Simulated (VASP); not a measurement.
# LiNbO3 (R-3) in VASP: a series of runs

The runs below take LiNbO3 through single point, with r2SCAN.

Everything below comes from runs of VASP 6.6.1. Logs are shortened: lines on timing, memory, paths and dates and some standing lists are left out, and cuts for length are marked.

## Step 1: The cell of the first run

Symmetry: R-3, No. 148, trigonal system. The conventional cell has a = 5.242 Å, b = 5.242 Å, c = 14.460 Å, α = 90.00°, β = 90.00°, γ = 120.00°. Within 2.9 Å of Li (site symmetry 3) lie 6 O at 2.18 to 2.28 Å. Nb (site symmetry 3) has 6 O at 1.89 to 2.14 Å within 2.5 Å. O (site symmetry 1) has 2 Nb at 1.89 to 2.14 Å and 2 Li at 2.18 to 2.28 Å and 1 O at 2.59 Å within 2.6 Å.

## Step 2: Single point, r2SCAN (11.47 Å³/atom)

The input, POSCAR:

```
LiNbO3
1.0
    2.6208813133      1.5131665317      4.8200090133
   -2.6208813133      1.5131665317      4.8200090133
    0.0000000000     -3.0263330635      4.8200090133
Li Nb O
2 2 6
Direct
    0.3567531372      0.3567531372      0.3567531372
    0.6432468628      0.6432468628      0.6432468628
    0.1443972099      0.1443972099      0.1443972099
    0.8556027901      0.8556027901      0.8556027901
    0.5620545851      0.9569949755      0.2112503356
    0.2112503356      0.5620545851      0.9569949755
    0.9569949755      0.2112503356      0.5620545851
    0.4379454149      0.0430050245      0.7887496644
    0.7887496644      0.4379454149      0.0430050245
    0.0430050245      0.7887496644      0.4379454149
```

The input, INCAR.step1:

```
SYSTEM = LiNbO3
PREC     = Accurate       ! precision mode
ENCUT    = 520            ! plane-wave cutoff, eV
ISMEAR   = 0              ! smearing method
SIGMA    = 0.02           ! smearing width, eV
LREAL    = .False.        ! projectors in reciprocal space
LASPH    = .True.         ! aspherical terms in the spheres
NELM     = 80             ! most SCF steps
NBANDS   = 45             ! bands
GGA      = PE             ! functional
ALGO     = Normal         ! electronic algorithm
EDIFF    = 1E-4           ! SCF threshold, eV
LWAVE    = .True.         ! write WAVECAR
LCHARG   = .False.        ! write CHGCAR
```

The input, INCAR.step2:

```
SYSTEM = LiNbO3
PREC     = Accurate       ! precision mode
ENCUT    = 520            ! plane-wave cutoff, eV
EDIFF    = 1E-6           ! SCF threshold, eV
ISMEAR   = 0              ! smearing method
SIGMA    = 0.02           ! smearing width, eV
LREAL    = .False.        ! projectors in reciprocal space
LASPH    = .True.         ! aspherical terms in the spheres
NELM     = 80             ! most SCF steps
ALGO     = Normal         ! electronic algorithm
ISIF     = 2              ! what is computed and relaxed
LWAVE    = .False.        ! write WAVECAR
LCHARG   = .False.        ! write CHGCAR
METAGGA  = R2SCAN         ! meta-GGA
LMIXTAU  = .True.       
NBANDS   = 45             ! bands
ISTART   = 1
```

The input, KPOINTS:

```
Automatic mesh
0
Gamma
  6 6 6
  0 0 0
```

Potentials or basis: VASP PAW PBE potentials, release 64 (Li_sv, Nb_sv, O).

The run is started by

```bash
$ cat potpaw_PBE.64/Li_sv/POTCAR potpaw_PBE.64/Nb_sv/POTCAR potpaw_PBE.64/O/POTCAR > POTCAR
$ cp INCAR.step1 INCAR
$ mpirun -np 1 vasp_std > vasp.out
$ cp INCAR.step2 INCAR
$ mpirun -np 1 vasp_std > vasp.out
```

OUTCAR:

```text
SYSTEM = LiNbO3
   PREC = Accurate
   ENCUT = 520
   EDIFF = 1E-6
   ISMEAR = 0
   LREAL = .False.
   LASPH = .True.
   NELM = 80
   ISIF = 2
   METAGGA = R2SCAN
   ISTART = 1

 ion  position               nearest neighbor table
   1  0.357  0.357  0.357-   9 2.18   8 2.18  10 2.18   7 2.28   6 2.28   5 2.28
   2  0.643  0.643  0.643-   6 2.18   5 2.18   7 2.18  10 2.28   9 2.28   8 2.28
   3  0.144  0.144  0.144-  10 1.89   8 1.89   9 1.89   6 2.14   7 2.14   5 2.14
   4  0.856  0.856  0.856-   7 1.89   5 1.89   6 1.89   9 2.14  10 2.14   8 2.14
   5  0.562  0.957  0.211-   4 1.89   3 2.14   2 2.18   1 2.28
   6  0.211  0.562  0.957-   4 1.89   3 2.14   2 2.18   1 2.28
   7  0.957  0.211  0.562-   4 1.89   3 2.14   2 2.18   1 2.28
   8  0.438  0.043  0.789-   3 1.89   4 2.14   1 2.18   2 2.28
   9  0.789  0.438  0.043-   3 1.89   4 2.14   1 2.18   2 2.28
  10  0.043  0.789  0.438-   3 1.89   4 2.14   1 2.18   2 2.28

  LATTYP: Found a trigonal (rhomboedric) cell.
 ALAT       =     5.6913248633
 COS(alpha) =     0.5758710159

  Lattice vectors:

 A1 = (   2.6208813133,   1.5131665317,   4.8200090133)
 A2 = (  -2.6208813133,   1.5131665317,   4.8200090133)
 A3 = (   0.0000000000,  -3.0263330635,   4.8200090133)

Analysis of symmetry for initial positions (statically):
=====================================================================
 Subroutine PRICEL returns:
 Original cell was already a primitive cell.

 Routine SETGRP: Setting up the symmetry group for a
 trigonal (rhombohedral) supercell.

 Subroutine GETGRP returns: Found  6 space group operations
 (whereof  6 operations were pure point group operations)
 out of a pool of 12 trial point group operations.

The static configuration has the point symmetry S_6 .

Analysis of symmetry for dynamics (positions and initial velocities):
=====================================================================
 Subroutine PRICEL returns:
 Original cell was already a primitive cell.

 Routine SETGRP: Setting up the symmetry group for a
 trigonal (rhombohedral) supercell.

 Subroutine GETGRP returns: Found  6 space group operations
 (whereof  6 operations were pure point group operations)
 out of a pool of 12 trial point group operations.

The dynamic configuration has the point symmetry S_6 .

 Subroutine INISYM returns: Found  6 space group operations
 (whereof  6 operations are pure point group operations),
 and found     1 'primitive' translations

----------------------------------------------------------------------------------------

                                     Primitive cell

  volume of cell :     114.6920

  direct lattice vectors                    reciprocal lattice vectors
     2.620881313  1.513166532  4.820009013     0.190775522  0.110144299  0.069156164
    -2.620881313  1.513166532  4.820009013    -0.190775522  0.110144299  0.069156164
     0.000000000 -3.026333064  4.820009013     0.000000000 -0.220288598  0.069156164

  length of vectors
     5.691324863  5.691324863  5.691324863     0.230888807  0.230888807  0.230888807

  position of ions in fractional coordinates (direct lattice)
     0.356753137  0.356753137  0.356753137
     0.643246863  0.643246863  0.643246863
     0.144397210  0.144397210  0.144397210
     0.855602790  0.855602790  0.855602790
     0.562054585  0.956994976  0.211250336
     0.211250336  0.562054585  0.956994976
     0.956994976  0.211250336  0.562054585
     0.437945415  0.043005024  0.788749664
     0.788749664  0.437945415  0.043005024
     0.043005024  0.788749664  0.437945415

  ion indices of the primitive-cell ions
   primitive index   ion index
                 1           1
                 2           2
                 3           3
                 4           4
                 5           5
                 6           6
                 7           7
                 8           8
                 9           9
                10          10

----------------------------------------------------------------------------------------

 KPOINTS: Automatic mesh

Automatic generation of k-mesh.
 Grid dimensions read from file:
 generate k-points for:    6    6    6

 Generating k-lattice:

  Cartesian coordinates                     Fractional coordinates (reciprocal lattice)
     0.031795920  0.018357383  0.011526027     0.166666667  0.000000000  0.000000000
    -0.031795920  0.018357383  0.011526027     0.000000000  0.166666667  0.000000000
     0.000000000 -0.036714766  0.011526027     0.000000000  0.000000000  0.166666667

  Length of vectors
     0.038481468  0.038481468  0.038481468

  Shift w.r.t. Gamma in fractional coordinates (k-lattice)
     0.000000000  0.000000000  0.000000000

 Subroutine IBZKPT returns following result:
 ===========================================

 Found     40 irreducible k-points:

 Following reciprocal coordinates:
            Coordinates               Weight
  0.000000  0.000000  0.000000      1.000000
[... 55 lines left out ...]
   IVDW    =     0    specifies the selected vdW correction
   LEPSILON=     F    determine dielectric tensor
   LRPA    =     F    only Hartree local field effects (RPA)
 non-spin polarized calculation
 Gauss-broadening in eV      SIGMA  =   0.02
  energy-cutoff  :      520.00
  volume of cell :      114.69
 maximum number of plane-waves:      3137
   NGX = 21   NGY = 21   NGZ = 21

 number of electron      67.9999994 magnetization

 Free energy of the ion-electron system (eV)
  ---------------------------------------------------
  ext. energy  EPLUGINS =         0.00000000
  ---------------------------------------------------
  free energy    TOTEN  =      -118.26269826 eV

  energy without entropy =     -118.26269826  energy(sigma->0) =     -118.26269826

 E-fermi :   2.4032     XC(G=0): -10.9643

 val. band max:        2.2914583842   @ k =  -0.3333  -0.3333   0.1667
 cond. band min:       6.7225998404   @ k =  -0.3333  -0.3333   0.1667
 fundamental gap:      4.4311414562
 Fermi energy:         2.4032358773

 k-point     1 :       0.0000    0.0000    0.0000
  band No.  band energies     occupation
      1     -53.4112      2.00000
      2     -53.3293      2.00000
      3     -41.6060      2.00000
      4     -41.5979      2.00000
      5     -29.1649      2.00000
      6     -29.1649      2.00000
[... 37 lines left out ...]
     44      11.5237      0.00000
     45      11.5237      0.00000

 k-point     2 :       0.1667   -0.0000    0.0000
  band No.  band energies     occupation
      1     -53.4064      2.00000
      2     -53.3342      2.00000
      3     -41.6056      2.00000
      4     -41.5983      2.00000
      5     -29.1767      2.00000
      6     -29.1490      2.00000
[... 37 lines left out ...]
     44      11.5057      0.00000
     45      11.5486      0.00000

 k-point     3 :       0.3333   -0.0000    0.0000
  band No.  band energies     occupation
      1     -53.3940      2.00000
      2     -53.3467      2.00000
      3     -41.6043      2.00000
      4     -41.5995      2.00000
      5     -29.1984      2.00000
      6     -29.1090      2.00000
[... 37 lines left out ...]
     44      11.5326      0.00000
     45      11.8853      0.00000

 k-point     4 :       0.5000   -0.0000    0.0000
  band No.  band energies     occupation
      1     -53.3841      2.00000
      2     -53.3566      2.00000
      3     -41.6033      2.00000
      4     -41.6006      2.00000
      5     -29.2084      2.00000
      6     -29.0811      2.00000
[... 901 lines left out ...]
     44      11.4408      0.00000
     45      11.8723      0.00000

 k-point    23 :       0.3333    0.3333    0.1667
  band No.  band energies     occupation
      1     -53.4062      2.00000
      2     -53.3343      2.00000
      3     -41.6055      2.00000
      4     -41.5983      2.00000
      5     -29.1780      2.00000
      6     -29.1493      2.00000
[... 37 lines left out ...]
     44      11.4397      0.00000
     45      11.5787      0.00000

 k-point    24 :       0.5000    0.3333    0.1667
  band No.  band energies     occupation
      1     -53.3974      2.00000
      2     -53.3432      2.00000
      3     -41.6046      2.00000
      4     -41.5992      2.00000
      5     -29.1977      2.00000
      6     -29.1158      2.00000
[... 37 lines left out ...]
     44      11.4239      0.00000
     45      11.8020      0.00000

 [... further k-points ...]

------------------------ aborting loop because EDIFF is reached ----------------------------------------

  FORCE on cell =-STRESS in cart. coord.  units (eV):
  Direction    XX          YY          ZZ          XY          YZ          ZX
  --------------------------------------------------------------------------------------
  -------------------------------------------------------------------------------------
  Total       -1.7192415     -1.7192415     -1.7868219     -0.0000003      0.0000000      0.0000000
  in kB      -24.0167530    -24.0167530    -24.9608092     -0.0000037      0.0000000      0.0000000
  external PRESSURE =     -24.3314384 kB  Pullay stress =       0.0000000 kB

 VOLUME and BASIS-vectors are now :
 -----------------------------------------------------------------------------
  energy-cutoff  :      520.00
  volume of cell :      114.69
      direct lattice vectors                 reciprocal lattice vectors
     2.620881313  1.513166532  4.820009013     0.190775522  0.110144299  0.069156164
    -2.620881313  1.513166532  4.820009013    -0.190775522  0.110144299  0.069156164
     0.000000000 -3.026333064  4.820009013     0.000000000 -0.220288598  0.069156164

 POSITION                                       TOTAL-FORCE (eV/Angst)
 -----------------------------------------------------------------------------------
      0.00000     -0.00000      5.15866         0.000000      0.000000     -0.008508
      0.00000     -0.00000      9.30137         0.000000     -0.000000      0.008508
      0.00000     -0.00000      2.08799         0.000000     -0.000000      0.012805
      0.00000     -0.00000     12.37204         0.000000      0.000000     -0.012805
     -1.03509      1.65926      8.34006        -0.005103     -0.038137      0.040724
     -0.91942     -1.72605      8.34006         0.035579      0.014649      0.040724
      1.95451      0.06679      8.34006        -0.030476      0.023488      0.040724
      1.03509     -1.65926      6.11997         0.005103      0.038137     -0.040724
      0.91942      1.72605      6.11997        -0.035579     -0.014649     -0.040724
     -1.95451     -0.06679      6.11997         0.030476     -0.023488     -0.040724
 -----------------------------------------------------------------------------------
    total drift:                                0.000000     -0.000000      0.000000

  FREE ENERGIE OF THE ION-ELECTRON SYSTEM (eV)
  ---------------------------------------------------
  free  energy   TOTEN  =      -118.2626982622 eV

  energy  without entropy=     -118.2626982622  energy(sigma->0) =     -118.26269826
```

Wall time 11 min (1 thread of Intel Xeon 6975P-C (Granite Rapids), shared host); peak memory 0.39 GiB.

What came out:

```yaml
Free_energy: -118.2627 eV
Largest_force: 0.056 eV/Å
Band_gap_on_the_k_mesh: 4.43 eV
```

Forces on the atoms (eV/Å):
```
Li   0.000  0.000 -0.009
Li   0.000  0.000  0.009
Nb   0.000  0.000  0.013
Nb   0.000  0.000 -0.013
O   -0.005 -0.038  0.041
O    0.036  0.015  0.041
O   -0.030  0.023  0.041
O    0.005  0.038 -0.041
O   -0.036 -0.015 -0.041
O    0.030 -0.023 -0.041
```

Levels at points of the mesh, in eV from the valence-band top:
| k point | band 32 | band 33 | band 34 | band 35 | band 36 | band 37 |
| --- | --- | --- | --- | --- | --- | --- |
| (0.00, 0.00, 0.00) | -0.32 | -0.21 | -0.21 | 4.89 | 5.11 | 5.35 |
| (0.50, 0.00, 0.00) | -0.22 | -0.17 | -0.11 | 4.46 | 4.58 | 5.17 |
| (0.50, 0.50, 0.00) | -0.28 | -0.18 | -0.04 | 4.43 | 4.89 | 5.19 |
| (0.50, 0.50, 0.50) | -0.32 | -0.32 | -0.32 | 4.80 | 5.36 | 5.36 |

Caveat: the cutoff is under 1.25 times the usual one of these potentials, so pressure, stress and relaxed cells hold a basis-set (Pulay) error; the PAW data sets were made with another functional, which shifts forces and pressure a little. A k mesh can miss the band edges.

[end of part 1 of 2]
